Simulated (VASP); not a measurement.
# SiGe7C8 (P1) in VASP: a series of runs

SiGe7C8 is run at these levels: PBEsol, PBEsol+D3(BJ); tasks: single point.

All numbers are computed with VASP 6.6.1; they aren't measurements. Logs are shortened: lines on timing, memory, paths and dates and some standing lists are left out, and cuts for length are marked.

## Step 1: The cell of the first run

The typed cell holds 16 atoms: a = 9.080 Å, b = 4.540 Å, c = 4.540 Å, α = 90.00°, β = 90.00°, γ = 90.00°.

## Step 2: Single point, PBEsol

File INCAR:

```
ALGO     = Normal         # electronic algorithm
EDIFF    = 1E-6           # SCF threshold, eV
ENCUT    = 600            # plane-wave cutoff, eV
GGA      = PS             # functional
GGA_COMPAT= F            
ISIF     = 2              # what is computed and relaxed
ISMEAR   = -1             # smearing method
LASPH    = T              # aspherical terms in the spheres
LCHARG   = F              # write CHGCAR
LREAL    = F              # projectors in reciprocal space
LWAVE    = F              # write WAVECAR
NBANDS   = 81             # bands
NELECT   = 132.0        
NELM     = 120            # most SCF steps
PREC     = Accurate       # precision mode
SIGMA    = 0.05           # smearing width, eV
```

File KPOINTS:

```
Automatic mesh
0
Gamma
  2 2 2
  0.5 0.5 0.5
```

File POSCAR:

```
SiGe7C8
1.0
    9.0798410000      0.0000000000      0.0000000000
    0.0000000000      4.5399200000      0.0000000000
    0.0000000000      0.0000000000      4.5399200000
Si Ge C
1 7 8
Direct
    0.0021350000      0.9906400000      0.0022530000
    0.4998780000      0.9985620000      0.9945430000
    0.2492560000      0.4918580000      0.9933390000
    0.7463500000      0.4955170000      0.9948830000
    0.2536190000      0.9974470000      0.4912220000
    0.7476330000      0.9964550000      0.4973950000
    0.9972290000      0.5025550000      0.5004070000
    0.5034320000      0.5030080000      0.5002180000
    0.1226590000      0.2489290000      0.2498130000
    0.6240620000      0.2474660000      0.2528530000
    0.3754740000      0.7424690000      0.2578900000
    0.8725260000      0.7516370000      0.2528440000
    0.3762590000      0.2498410000      0.7531860000
    0.8746880000      0.2466920000      0.7514530000
    0.1265100000      0.7559370000      0.7415170000
    0.6265510000      0.7604390000      0.7516040000
```

Potentials or basis: VASP PAW PBE potentials, release 64 (Si, Ge_d, C).

Command:

```bash
$ cat potpaw_PBE.64/Si/POTCAR potpaw_PBE.64/Ge_d/POTCAR potpaw_PBE.64/C/POTCAR > POTCAR
$ mpirun -np 1 vasp_std > vasp.out
```

OUTCAR:

```text
EDIFF = 1E-6
   ENCUT = 600
   GGA = PS
   ISIF = 2
   ISMEAR = -1
   LASPH = T
   LREAL = F
   NELECT = 132.0
   NELM = 120
   PREC = Accurate

 ion  position               nearest neighbor table
   1  0.002  0.991  0.002-  15 1.95   9 1.96  12 1.96  14 2.00
   2  0.500  0.999  0.995-  16 1.93  13 1.94  10 1.98  11 2.01
   3  0.249  0.492  0.993-  13 1.93   9 1.97  15 2.00  11 2.01
   4  0.746  0.496  0.995-  16 1.96  14 1.96  10 1.97  12 2.01
   5  0.254  0.997  0.491-  11 1.92  15 1.96   9 1.98  13 1.99
   6  0.748  0.996  0.497-  16 1.92  12 1.94  10 1.95  14 1.99
[... 8 lines left out ...]
  15  0.127  0.756  0.742-   1 1.95   5 1.96   7 1.97   3 2.00
  16  0.627  0.760  0.752-   6 1.92   2 1.93   4 1.96   8 1.98

  LATTYP: Found a simple tetragonal cell.
 ALAT       =     4.5399200000
 C/A-ratio  =     2.0000002203

  Lattice vectors:

 A1 = (   0.0000000000,   4.5399200000,   0.0000000000)
 A2 = (   0.0000000000,   0.0000000000,   4.5399200000)
 A3 = (   9.0798410000,   0.0000000000,   0.0000000000)

Analysis of symmetry for initial positions (statically):
=====================================================================
 Subroutine PRICEL returns:
 Original cell was already a primitive cell.

 Routine SETGRP: Setting up the symmetry group for a
 simple tetragonal supercell.

 Subroutine GETGRP returns: Found  1 space group operations
 (whereof  1 operations were pure point group operations)
 out of a pool of 16 trial point group operations.

The static configuration has the point symmetry C_1 .

Analysis of symmetry for dynamics (positions and initial velocities):
=====================================================================
 Subroutine PRICEL returns:
 Original cell was already a primitive cell.

 Routine SETGRP: Setting up the symmetry group for a
 simple tetragonal supercell.

 Subroutine GETGRP returns: Found  1 space group operations
 (whereof  1 operations were pure point group operations)
 out of a pool of 16 trial point group operations.

The dynamic configuration has the point symmetry C_1 .

 Subroutine INISYM returns: Found  1 space group operations
 (whereof  1 operations are pure point group operations),
 and found     1 'primitive' translations

----------------------------------------------------------------------------------------

                                     Primitive cell

  volume of cell :     187.1435

  direct lattice vectors                    reciprocal lattice vectors
     9.079841000  0.000000000  0.000000000     0.110134087  0.000000000  0.000000000
     0.000000000  4.539920000  0.000000000     0.000000000  0.220268199  0.000000000
     0.000000000  0.000000000  4.539920000     0.000000000  0.000000000  0.220268199

  length of vectors
     9.079841000  4.539920000  4.539920000     0.110134087  0.220268199  0.220268199

  position of ions in fractional coordinates (direct lattice)
     0.002135000  0.990640000  0.002253000
     0.499878000  0.998562000  0.994543000
     0.249256000  0.491858000  0.993339000
     0.746350000  0.495517000  0.994883000
     0.253619000  0.997447000  0.491222000
     0.747633000  0.996455000  0.497395000
[... 8 lines left out ...]
     0.126510000  0.755937000  0.741517000
     0.626551000  0.760439000  0.751604000

  ion indices of the primitive-cell ions
   primitive index   ion index
                 1           1
                 2           2
                 3           3
                 4           4
                 5           5
                 6           6
[... 8 lines left out ...]
                15          15
                16          16

----------------------------------------------------------------------------------------

 KPOINTS: Automatic mesh

Automatic generation of k-mesh.
 Grid dimensions read from file:
 generate k-points for:    2    2    2

 Generating k-lattice:

  Cartesian coordinates                     Fractional coordinates (reciprocal lattice)
     0.055067044  0.000000000  0.000000000     0.500000000  0.000000000  0.000000000
     0.000000000  0.110134099  0.000000000     0.000000000  0.500000000  0.000000000
     0.000000000  0.000000000  0.110134099     0.000000000  0.000000000  0.500000000

  Length of vectors
     0.055067044  0.110134099  0.110134099

  Shift w.r.t. Gamma in fractional coordinates (k-lattice)
     0.500000000  0.500000000  0.500000000

 Subroutine IBZKPT returns following result:
 ===========================================

 Found      4 irreducible k-points:

 Following reciprocal coordinates:
            Coordinates               Weight
  0.250000  0.250000  0.250000      2.000000
  0.250000 -0.250000  0.250000      2.000000
  0.250000 -0.250000 -0.250000      2.000000
  0.250000  0.250000 -0.250000      2.000000
   k-points           NKPTS =      4   k-points in BZ     NKDIM =      4   number of bands    NBANDS=     81
   number of dos      NEDOS =    301   number of ions     NIONS =     16
   total plane-waves  NPLWV = 103680
   dimension x,y,z NGX =    80 NGY =   36 NGZ =   36
   dimension x,y,z NGXF=   160 NGYF=   72 NGZF=   72
   ions per type =               1   7   8
   NGX,Y,Z   is equivalent  to a cutoff of  14.65, 13.18, 13.18 a.u.
   NGXF,Y,Z  is equivalent  to a cutoff of  29.29, 26.37, 26.37 a.u.
 SYSTEM =  unknown system
   PREC   = accura    normal or accurate (medium, high low for compatibility)
   ISTART =      0    job   : 0-new  1-cont  2-samecut
   ICHARG =      2    charge: 1-file 2-atom 10-const
   ISPIN  =      1    spin polarized calculation?
   LNONCOLLINEAR =      F non collinear calculations
   LSORBIT =      F    spin-orbit coupling
   LASPH  =      T    aspherical Exc in radial PAW
   ENCUT  =  600.0 eV  44.10 Ry    6.64 a.u.  18.13  9.07  9.07*2*pi/ulx,y,z
   NELM   =    120;   NELMIN=  2; NELMDL= -5     # of ELM steps
   EDIFF  = 0.1E-05   stopping-criterion for ELM
   LREAL  =      F    real-space projection
   EDIFFG = 0.1E-04   stopping-criterion for IOM
   NSW    =      0    number of steps for IOM
   IBRION =     -1    ionic relax: 0-MD 1-quasi-New 2-CG
   NFREE  =      0    steps in history (QN), initial steepest desc. (CG)
   ISIF   =      2    stress and relaxation
   ISYM   =      2    0-nonsym 1-usesym 2-fastsym
   POTIM  = 0.5000    time-step for ionic-motion
   TEBEG  =    0.0;   TEEND  =   0.0 temperature during run
   PSTRESS=    0.0 pullay stress
   NELECT =     132.0000    total number of electrons
   NUPDOWN=      -1.0000    fix difference up-down
   EMIN   =  10.00;   EMAX   =-10.00  energy-range for DOS
   EFERMI =   0.00;   METHOD = LEGACY
   ISMEAR =    -1;   SIGMA  =   0.05  broadening in eV -4-tet -1-fermi 0-gaus
   EFERMI_NEDOS =   21; number of points for ismear=-14 and -15
   IALGO  =     38    algorithm
   IMIX   =      4    mixing-type and parameters
     AMIX     =   0.40;   BMIX     =  1.00
     AMIX_MAG =   1.60;   BMIX_MAG =  1.00
  volume/ion in A,a.u.               =      11.70        78.93
  Fermi-wavevector in a.u.,A,eV,Ry     =   1.457274  2.753849 28.893984  2.123648
  Thomas-Fermi vector in A             =   2.574095
   LORBIT       =      0    0 simple, 1 ext, 2 COOP (PROOUT), +10 PAW based schemes
   GGA     = PS    functional components
   LHFCALC =     F    Hartree Fock is set to
   AEXX    =    0.0000 exact exchange contribution
   IVDW    =     0    specifies the selected vdW correction
   LEPSILON=     F    determine dielectric tensor
   LRPA    =     F    only Hartree local field effects (RPA)
 non-spin polarized calculation
  energy-cutoff  :      600.00
  volume of cell :      187.14
 maximum number of plane-waves:      6252
 NGX is ok and might be reduce to    72
   NGX = 37   NGY = 19   NGZ = 19

 number of electron     132.0000004 magnetization

 Free energy of the ion-electron system (eV)
  ---------------------------------------------------
  ext. energy  EPLUGINS =         0.00000000
  ---------------------------------------------------
  free energy    TOTEN  =      -125.33055369 eV

  energy without entropy =     -125.32601745  energy(sigma->0) =     -125.32828557

 E-fermi :   6.2434     XC(G=0): -11.7421

 val. band max:        5.9950646192   @ k =   0.2500   0.2500   0.2500
 cond. band min:       6.5123421732   @ k =   0.2500  -0.2500  -0.2500
 fundamental gap:      0.5172775540
 Fermi energy:         6.2434414670

 k-point     1 :       0.2500    0.2500    0.2500
  band No.  band energies     occupation
      1     -17.0626      2.00000
      2     -17.0576      2.00000
      3     -17.0526      2.00000
      4     -17.0340      2.00000
      5     -17.0170      2.00000
      6     -17.0143      2.00000
[... 70 lines left out ...]
     77      13.0207      0.00000
     78      13.5022      0.00000

 k-point     2 :       0.2500   -0.2500    0.2500
  band No.  band energies     occupation
      1     -17.0619      2.00000
      2     -17.0574      2.00000
      3     -17.0534      2.00000
      4     -17.0352      2.00000
      5     -17.0161      2.00000
      6     -17.0136      2.00000
[... 70 lines left out ...]
     77      12.9557      0.00000
     78      13.4872      0.00000

 k-point     3 :       0.2500   -0.2500   -0.2500
  band No.  band energies     occupation
      1     -17.0626      2.00000
      2     -17.0577      2.00000
      3     -17.0525      2.00000
      4     -17.0341      2.00000
      5     -17.0155      2.00000
      6     -17.0143      2.00000
[... 70 lines left out ...]
     77      12.9482      0.00000
     78      13.4824      0.00000

 k-point     4 :       0.2500    0.2500   -0.2500
  band No.  band energies     occupation
      1     -17.0618      2.00000
      2     -17.0574      2.00000
      3     -17.0535      2.00000
      4     -17.0353      2.00000
      5     -17.0154      2.00000
      6     -17.0133      2.00000
[... 70 lines left out ...]
     77      12.9327      0.00000
     78      13.4826      0.00000
 [bands above 78 left out]

------------------------ aborting loop because EDIFF is reached ----------------------------------------

  FORCE on cell =-STRESS in cart. coord.  units (eV):
  Direction    XX          YY          ZZ          XY          YZ          ZX
  --------------------------------------------------------------------------------------
  -------------------------------------------------------------------------------------
  Total      -16.1903551    -25.3470819    -25.4137678     -1.6090572      0.0462801     -1.0030848
  in kB     -138.6092820   -217.0020855   -217.5729984    -13.7755016      0.3962141     -8.5876349
  external PRESSURE =    -191.0614553 kB  Pullay stress =       0.0000000 kB

 VOLUME and BASIS-vectors are now :
 -----------------------------------------------------------------------------
  energy-cutoff  :      600.00
  volume of cell :      187.14
      direct lattice vectors                 reciprocal lattice vectors
     9.079841000  0.000000000  0.000000000     0.110134087  0.000000000  0.000000000
     0.000000000  4.539920000  0.000000000     0.000000000  0.220268199  0.000000000
     0.000000000  0.000000000  4.539920000     0.000000000  0.000000000  0.220268199

 POSITION                                       TOTAL-FORCE (eV/Angst)
 -----------------------------------------------------------------------------------
      0.01939      4.49743      0.01023        -0.427114      0.549621     -0.246172
      4.53881      4.53339      4.51515        -0.230739     -0.026031      0.745192
      2.26320      2.23300      4.50968        -0.114925      0.588501      0.387017
      6.77674      2.24961      4.51669         0.522417      0.126062      0.382232
      2.30282      4.52833      2.23011        -0.413343      0.496985      0.421927
      6.78839      4.52383      2.25813         0.556725      0.564618      0.017183
[... 8 lines left out ...]
      1.14869      3.43189      3.36643        -0.736300      0.040006      1.150291
      5.68898      3.45233      3.41222        -0.222364     -0.930129      0.019860
 -----------------------------------------------------------------------------------
    total drift:                                0.000523     -0.001562     -0.001143

  FREE ENERGIE OF THE ION-ELECTRON SYSTEM (eV)
  ---------------------------------------------------
  free  energy   TOTEN  =      -125.3305536943 eV

  energy  without entropy=     -125.3260174471  energy(sigma->0) =     -125.32828557
```

It took 2.2 min on 1 thread of Intel Xeon 8481C, shared host; peak memory 0.33 GiB.

Results:

```
Free energy   : -125.3306 eV
Largest force : 1.384 eV/Å
```

Forces in eV/Å, atoms in the order of the input:
```
Si  -0.427  0.550 -0.246
Ge  -0.231 -0.026  0.745
Ge  -0.115  0.589  0.387
Ge   0.522  0.126  0.382
Ge  -0.413  0.497  0.422
Ge   0.557  0.565  0.017
Ge   0.273 -0.407  0.001
Ge  -0.268 -0.342  0.187
C   -0.441 -0.603 -0.623
C   -0.033  0.170 -0.243
C    0.072  0.146 -1.102
C    0.779  0.180 -1.130
C    0.011 -0.035 -0.538
C    0.672 -0.520  0.571
C   -0.736  0.040  1.150
C   -0.222 -0.930  0.020
```

Levels at points of the mesh, in eV from the Fermi level:
```
           k point  band 62  band 63  band 64  band 65  band 66  band 67  band 68  band 69  band 70  band 71
(0.25, 0.25, 0.25)    -1.70    -1.49    -0.60    -0.49    -0.25     0.30     3.99     4.18     4.30     4.87
```

Caveat: the k points lie up to 0.69 Å⁻¹ apart; the cell carries a net charge on a neutralising background, which shifts energy and pressure; the cell is charged against a uniform background, so pressure and absolute levels hang on convention; the PAW data sets were made with another functional, which shifts forces and pressure a little.

## Step 3: Single point, PBEsol+D3(BJ)

File INCAR:

```
SYSTEM = SiGe7C8
  PREC = Accurate
  ENCUT = 600
  EDIFF = 1E-6
  ISMEAR = -1
  SIGMA = 0.05
  LREAL = .False.
  LASPH = .True.
  NELM = 120
  ALGO = Normal
  ISIF = 2
  LWAVE = .False.
  LCHARG = .False.
  GGA = PS
  IVDW = 12
  NBANDS = 81
  GGA_COMPAT = .False.
```

KPOINTS is that of step 2.

POSCAR is that of step 2.

Potentials or basis: VASP PAW PBE potentials, release 64 (Si, Ge_d, C).

Command:

```bash
$ cat potpaw_PBE.64/Si/POTCAR potpaw_PBE.64/Ge_d/POTCAR potpaw_PBE.64/C/POTCAR > POTCAR
$ mpirun -np 1 vasp_std > vasp.out
```

Wall time 1.7 min (1 thread of Intel Xeon 8481C, shared host); peak memory 0.33 GiB.

It converged, with:

- Free energy: -115.8557 eV
- Pressure: -3.3 GPa
- Largest force: 1.480 eV/Å
- Band gap on the k mesh: 3.38 eV (least direct gap 3.39 eV)
- Dispersion energy per atom: -0.235 eV

Forces in eV/Å, atoms in the order of the input:
```
Si  -0.456  0.702 -0.215
Ge  -0.324  0.011  0.978
Ge  -0.228  0.673  0.515
Ge   0.743  0.232  0.516
Ge  -0.522  0.586  0.544
Ge   0.782  0.699  0.130
Ge   0.223 -0.351  0.024
Ge  -0.362 -0.323  0.375
C   -0.377 -0.772 -0.817
C   -0.127  0.150 -0.395
C    0.160  0.131 -1.315
C    0.755  0.106 -1.269
C    0.130 -0.130 -0.715
C    0.611 -0.725  0.573
C   -0.701  0.048  1.253
C   -0.306 -1.037 -0.184
```

Stress tensor (GPa, compression positive):
```
-4.58 -1.34 -0.78
-1.34 -2.68 -0.06
-0.78 -0.06 -2.73
```

Levels at points of the mesh, in eV from the valence-band top:
```tsv
k point	band 63	band 64	band 65	band 66	band 67	band 68	band 69	band 70	band 71	band 72
(0.25, 0.25, 0.25)	-1.86	-0.96	-0.87	-0.60	0.00	3.39	3.60	3.72	4.31	4.47
```

Caveat: the k points lie up to 0.69 Å⁻¹ apart; the PAW data sets were made with another functional, which shifts forces and pressure a little; a shifted mesh leaves out Γ, where band edges can lie.
